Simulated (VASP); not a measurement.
# LiY3 (I4/mmm) in VASP: a series of runs

Runs on LiY3. Level: PBE. Tasks: single point.

All numbers are computed with VASP 6.6.1; they aren't measurements. Logs are shortened: lines on timing, memory, paths and dates and some standing lists are left out, and cuts for length are marked.

**1. The cell of the first run**

Symmetry: I4/mmm, No. 139, tetragonal system. The conventional cell has a = 4.734 Å, b = 4.734 Å, c = 10.760 Å, α = 90.00°, β = 90.00°, γ = 90.00°. Y (site symmetry 4/mmm) has 4 Li at 3.35 Å and 8 Y at 3.58 Å within 4.4 Å. Y (site symmetry -4m2) has 8 Y at 3.35 to 3.58 Å and 4 Li at 3.58 Å within 4.4 Å. Li (site symmetry 4/mmm) has 12 Y at 3.35 to 3.58 Å within 4.4 Å.

**2. Single point, PBE**

Contents of INCAR:

```
SYSTEM = LiY3
ALGO = All
EDIFF = 1E-6
ENCUT = 1000
GGA = PE
GGA_COMPAT = .False.
ISEARCH = 1
ISIF = 2
ISMEAR = -1
KPAR = 4
LASPH = .True.
LCHARG = .False.
LREAL = .False.
LWAVE = .False.
NBANDS = 26
NELM = 300
PREC = Accurate
SIGMA = 0.05
```

Contents of KPOINTS:

```
k-points
0
Gamma
  7 7 7
  0 0 0
```

Contents of POSCAR:

```
LiY3
1.0
   -2.3671900000      2.3671900000      5.3799094300
    2.3671900000     -2.3671900000      5.3799094300
    2.3671900000      2.3671900000     -5.3799094300
Y Li
3 1
Direct
    0.5000000000      0.5000000000      0.0000000000
    0.2500000000      0.7500000000      0.5000000000
    0.7500000000      0.2500000000      0.5000000000
    0.0000000000      0.0000000000      0.0000000000
```

Potentials or basis: VASP PAW PBE potentials, release 64 (Y_sv, Li_sv).

On the command line:

```console
> cat potpaw_PBE.64/Y_sv/POTCAR potpaw_PBE.64/Li_sv/POTCAR > POTCAR
> mpirun -np 4 vasp_std > vasp.out
```

OUTCAR:

```text
SYSTEM = LiY3
   EDIFF = 1E-6
   ENCUT = 1000
   GGA = PE
   ISIF = 2
   ISMEAR = -1
   LASPH = .True.
   LREAL = .False.
   NELM = 300
   PREC = Accurate

 ion  position               nearest neighbor table
   1  0.500  0.500  0.000-   4 3.35   4 3.35   4 3.35   4 3.35   3 3.58   2 3.58   3 3.58   3 3.58
                             2 3.58   2 3.58   3 3.58   2 3.58
   2  0.250  0.750  0.500-   3 3.35   3 3.35   3 3.35   3 3.35   1 3.58   1 3.58   1 3.58   1 3.58

   3  0.750  0.250  0.500-   2 3.35   2 3.35   2 3.35   2 3.35   1 3.58   1 3.58   1 3.58   1 3.58

   4  0.000  0.000  0.000-   1 3.35   1 3.35   1 3.35   1 3.35

  LATTYP: Found a body centered tetragonal cell.
 ALAT       =     4.7343800000
 C/A-ratio  =     2.2726986131

  Lattice vectors:

 A1 = (  -2.3671900000,   2.3671900000,   5.3799094300)
 A2 = (   2.3671900000,  -2.3671900000,   5.3799094300)
 A3 = (   2.3671900000,   2.3671900000,  -5.3799094300)

Analysis of symmetry for initial positions (statically):
=====================================================================
 Subroutine PRICEL returns:
 Original cell was already a primitive cell.

 Routine SETGRP: Setting up the symmetry group for a
 body centered tetragonal supercell.

 Subroutine GETGRP returns: Found 16 space group operations
 (whereof 16 operations were pure point group operations)
 out of a pool of 16 trial point group operations.

The static configuration has the point symmetry D_4h.

Analysis of symmetry for dynamics (positions and initial velocities):
=====================================================================
 Subroutine PRICEL returns:
 Original cell was already a primitive cell.

 Routine SETGRP: Setting up the symmetry group for a
 body centered tetragonal supercell.

 Subroutine GETGRP returns: Found 16 space group operations
 (whereof 16 operations were pure point group operations)
 out of a pool of 16 trial point group operations.

The dynamic configuration has the point symmetry D_4h.

 Subroutine INISYM returns: Found 16 space group operations
 (whereof 16 operations are pure point group operations),
 and found     1 'primitive' translations

----------------------------------------------------------------------------------------

                                     Primitive cell

  volume of cell :     120.5872

  direct lattice vectors                    reciprocal lattice vectors
    -2.367190000  2.367190000  5.379909430     0.000000000  0.211220899  0.092938368
     2.367190000 -2.367190000  5.379909430     0.211220899  0.000000000  0.092938368
     2.367190000  2.367190000 -5.379909430     0.211220899  0.211220899  0.000000000

  length of vectors
     6.336450305  6.336450305  6.336450305     0.230763533  0.230763533  0.298711460

  position of ions in fractional coordinates (direct lattice)
     0.500000000  0.500000000  0.000000000
     0.250000000  0.750000000  0.500000000
     0.750000000  0.250000000  0.500000000
     0.000000000  0.000000000  0.000000000

  ion indices of the primitive-cell ions
   primitive index   ion index
                 1           1
                 2           2
                 3           3
                 4           4

----------------------------------------------------------------------------------------

 KPOINTS: k-points

Automatic generation of k-mesh.
 Grid dimensions read from file:
 generate k-points for:    7    7    7

 Generating k-lattice:

  Cartesian coordinates                     Fractional coordinates (reciprocal lattice)
     0.000000000  0.030174414  0.013276910     0.142857143  0.000000000  0.000000000
     0.030174414  0.000000000  0.013276910     0.000000000  0.142857143  0.000000000
     0.030174414  0.030174414  0.000000000     0.000000000  0.000000000  0.142857143

  Length of vectors
     0.032966219  0.032966219  0.042673066

  Shift w.r.t. Gamma in fractional coordinates (k-lattice)
     0.000000000  0.000000000  0.000000000

 Subroutine IBZKPT returns following result:
 ===========================================

 Found     40 irreducible k-points:

 Following reciprocal coordinates:
            Coordinates               Weight
  0.000000  0.000000  0.000000      1.000000
  0.142857 -0.000000  0.000000      8.000000
  0.285714  0.000000  0.000000      8.000000
  0.428571  0.000000  0.000000      8.000000
  0.142857  0.142857  0.000000      8.000000
  0.285714  0.142857  0.000000     16.000000
[... 16 lines left out ...]
 -0.142857  0.285714  0.142857      8.000000
 -0.428571  0.428571  0.142857      8.000000
 [... further k-points ...]
   k-points           NKPTS =     40   k-points in BZ     NKDIM =     40   number of bands    NBANDS=     26
   number of dos      NEDOS =    301   number of ions     NIONS =      4
   total plane-waves  NPLWV = 343000
   dimension x,y,z NGX =    70 NGY =   70 NGZ =   70
   dimension x,y,z NGXF=   140 NGYF=  140 NGZF=  140
   ions per type =               3   1
   NGX,Y,Z   is equivalent  to a cutoff of  18.37, 18.37, 18.37 a.u.
   NGXF,Y,Z  is equivalent  to a cutoff of  36.73, 36.73, 36.73 a.u.
 SYSTEM =  LiY3
   PREC   = accura    normal or accurate (medium, high low for compatibility)
   ISTART =      0    job   : 0-new  1-cont  2-samecut
   ICHARG =      2    charge: 1-file 2-atom 10-const
   ISPIN  =      1    spin polarized calculation?
   LNONCOLLINEAR =      F non collinear calculations
   LSORBIT =      F    spin-orbit coupling
   LASPH  =      T    aspherical Exc in radial PAW
   ENCUT  = 1000.0 eV  73.50 Ry    8.57 a.u.  16.34 16.34 16.34*2*pi/ulx,y,z
   NELM   =    300;   NELMIN=  2; NELMDL= -5     # of ELM steps
   EDIFF  = 0.1E-05   stopping-criterion for ELM
   LREAL  =      F    real-space projection
   EDIFFG = 0.1E-04   stopping-criterion for IOM
   NSW    =      0    number of steps for IOM
   IBRION =     -1    ionic relax: 0-MD 1-quasi-New 2-CG
   NFREE  =      0    steps in history (QN), initial steepest desc. (CG)
   ISIF   =      2    stress and relaxation
   ISYM   =      2    0-nonsym 1-usesym 2-fastsym
   POTIM  = 0.5000    time-step for ionic-motion
   TEBEG  =    0.0;   TEEND  =   0.0 temperature during run
   PSTRESS=    0.0 pullay stress
   NELECT =      36.0000    total number of electrons
   NUPDOWN=      -1.0000    fix difference up-down
   EMIN   =  10.00;   EMAX   =-10.00  energy-range for DOS
   EFERMI =   0.00;   METHOD = LEGACY
   ISMEAR =    -1;   SIGMA  =   0.05  broadening in eV -4-tet -1-fermi 0-gaus
   EFERMI_NEDOS =   21; number of points for ismear=-14 and -15
   IALGO  =     58    algorithm
   IMIX   =      4    mixing-type and parameters
     AMIX     =   0.40;   BMIX     =  1.00
     AMIX_MAG =   1.60;   BMIX_MAG =  1.00
  volume/ion in A,a.u.               =      30.15       203.44
  Fermi-wavevector in a.u.,A,eV,Ry     =   1.094146  2.067636 16.288288  1.197155
  Thomas-Fermi vector in A             =   2.230445
   LORBIT       =      0    0 simple, 1 ext, 2 COOP (PROOUT), +10 PAW based schemes
   GGA     = PE    functional components
   LHFCALC =     F    Hartree Fock is set to
   AEXX    =    0.0000 exact exchange contribution
   IVDW    =     0    specifies the selected vdW correction
   LEPSILON=     F    determine dielectric tensor
   LRPA    =     F    only Hartree local field effects (RPA)
 non-spin polarized calculation
  energy-cutoff  :     1000.00
  volume of cell :      120.59
 maximum number of plane-waves:      8684
 NGX is ok and might be reduce to    70

 number of electron      36.0000000 magnetization

 Free energy of the ion-electron system (eV)
  ---------------------------------------------------
  ext. energy  EPLUGINS =         0.00000000
  ---------------------------------------------------
  free energy    TOTEN  =       -20.45174008 eV

  energy without entropy =      -20.39858488  energy(sigma->0) =      -20.42516248

 E-fermi :   2.5037     XC(G=0):  -8.9652

 val. band max:        2.5014122013   @ k =  -0.4286  -0.4286   0.2857
 cond. band min:       2.5348112474   @ k =  -0.1429   0.1429   0.0000
 fundamental gap:      0.0333990461
 Fermi energy:         2.5037316161

 k-point     1 :       0.0000    0.0000    0.0000
  band No.  band energies     occupation
      1     -43.2695      2.00000
      2     -40.3993      2.00000
      3     -40.2561      2.00000
      4     -40.1653      2.00000
      5     -20.4975      2.00000
      6     -20.4635      2.00000
[... 18 lines left out ...]
     25       5.2559      0.00000
     26       5.2895      0.00000

 k-point     2 :       0.1429   -0.0000    0.0000
  band No.  band energies     occupation
      1     -43.2695      2.00000
      2     -40.3982      2.00000
      3     -40.2523      2.00000
      4     -40.1701      2.00000
      5     -20.5039      2.00000
      6     -20.4495      2.00000
[... 18 lines left out ...]
     25       5.2996      0.00000
     26       5.6037      0.00000

 k-point     3 :       0.2857    0.0000    0.0000
  band No.  band energies     occupation
      1     -43.2694      2.00000
      2     -40.3957      2.00000
      3     -40.2411      2.00000
      4     -40.1836      2.00000
      5     -20.4827      2.00000
      6     -20.4429      2.00000
[... 18 lines left out ...]
     25       5.3792      0.00000
     26       5.8301      0.00000

 k-point     4 :       0.4286    0.0000    0.0000
  band No.  band energies     occupation
      1     -43.2694      2.00000
      2     -40.3939      2.00000
      3     -40.2235      2.00000
      4     -40.2028      2.00000
      5     -20.4668      2.00000
      6     -20.4263      2.00000
[... 18 lines left out ...]
     25       5.2711      0.00000
     26       5.3502      0.00000
[... 496 lines left out ...]
      1     -43.2694      2.00000
      2     -40.3940      2.00000
      3     -40.2219      2.00000
      4     -40.2040      2.00000
      5     -20.5061      2.00000
      6     -20.4554      2.00000
[... 18 lines left out ...]
     25       5.2117      0.00000
     26       5.5035      0.00000

 k-point    23 :      -0.1429    0.2857    0.1429
  band No.  band energies     occupation
      1     -43.2694      2.00000
      2     -40.3943      2.00000
      3     -40.2228      2.00000
      4     -40.2030      2.00000
      5     -20.4622      2.00000
      6     -20.4425      2.00000
[... 18 lines left out ...]
     25       5.1797      0.00000
     26       5.3317      0.00000

 k-point    24 :      -0.4286    0.4286    0.1429
  band No.  band energies     occupation
      1     -43.2694      2.00000
      2     -40.3924      2.00000
      3     -40.2203      2.00000
      4     -40.2067      2.00000
      5     -20.5307      2.00000
      6     -20.5250      2.00000
[... 18 lines left out ...]
     25       5.3192      0.00000
     26       5.6752      0.00000

 [... further k-points ...]

------------------------ aborting loop because EDIFF is reached ----------------------------------------

  FORCE on cell =-STRESS in cart. coord.  units (eV):
  Direction    XX          YY          ZZ          XY          YZ          ZX
  --------------------------------------------------------------------------------------
  -------------------------------------------------------------------------------------
  Total       -0.1882765     -0.1882765     -0.4496102      0.0000000     -0.0000000     -0.0000000
  in kB       -2.5015286     -2.5015286     -5.9737299      0.0000000     -0.0000000     -0.0000000
  external PRESSURE =      -3.6589290 kB  Pullay stress =       0.0000000 kB

 VOLUME and BASIS-vectors are now :
 -----------------------------------------------------------------------------
  energy-cutoff  :     1000.00
  volume of cell :      120.59
      direct lattice vectors                 reciprocal lattice vectors
    -2.367190000  2.367190000  5.379909430     0.000000000  0.211220899  0.092938368
     2.367190000 -2.367190000  5.379909430     0.211220899  0.000000000  0.092938368
     2.367190000  2.367190000 -5.379909430     0.211220899  0.211220899  0.000000000

 POSITION                                       TOTAL-FORCE (eV/Angst)
 -----------------------------------------------------------------------------------
      0.00000      0.00000      5.37991         0.000000     -0.000000     -0.000000
      2.36719      0.00000      2.68995         0.000000     -0.000000      0.000000
      0.00000      2.36719      2.68995        -0.000000      0.000000      0.000000
      0.00000      0.00000      0.00000         0.000000      0.000000      0.000000
 -----------------------------------------------------------------------------------
    total drift:                               -0.000000     -0.000000      0.000000

  FREE ENERGIE OF THE ION-ELECTRON SYSTEM (eV)
  ---------------------------------------------------
  free  energy   TOTEN  =       -20.4517400771 eV

  energy  without entropy=      -20.3985804512  energy(sigma->0) =      -20.42516026
```

Wall time 4.6 min (4 MPI ranks of AMD EPYC 9R45 (Zen 5), shared host); peak memory 1.2 GiB.

What came out:

```
Free energy            : -20.4517 eV
Pressure               : -0.4 GPa
Band gap on the k mesh : zero (bands 18 and 19 overlap by 0.44 eV)
```

Stress tensor (GPa, compression positive):
```
-0.25  0.00  0.00
 0.00 -0.25  0.00
 0.00  0.00 -0.60
```

Levels at points of the mesh, in eV from the Fermi level:
| k point | band 14 | band 15 | band 16 | band 17 | band 18 | band 19 | band 20 | band 21 | band 22 | band 23 |
| --- | --- | --- | --- | --- | --- | --- | --- | --- | --- | --- |
| (0.00, 0.00, 0.00) | -4.46 | -1.36 | -1.20 | -0.24 | 0.22 | 0.22 | 0.51 | 1.05 | 1.19 | 1.19 |

(Part 1 of 2 ends here.)

The gap in the log of VASP goes by the Fermi energy; the results here count the filled bands.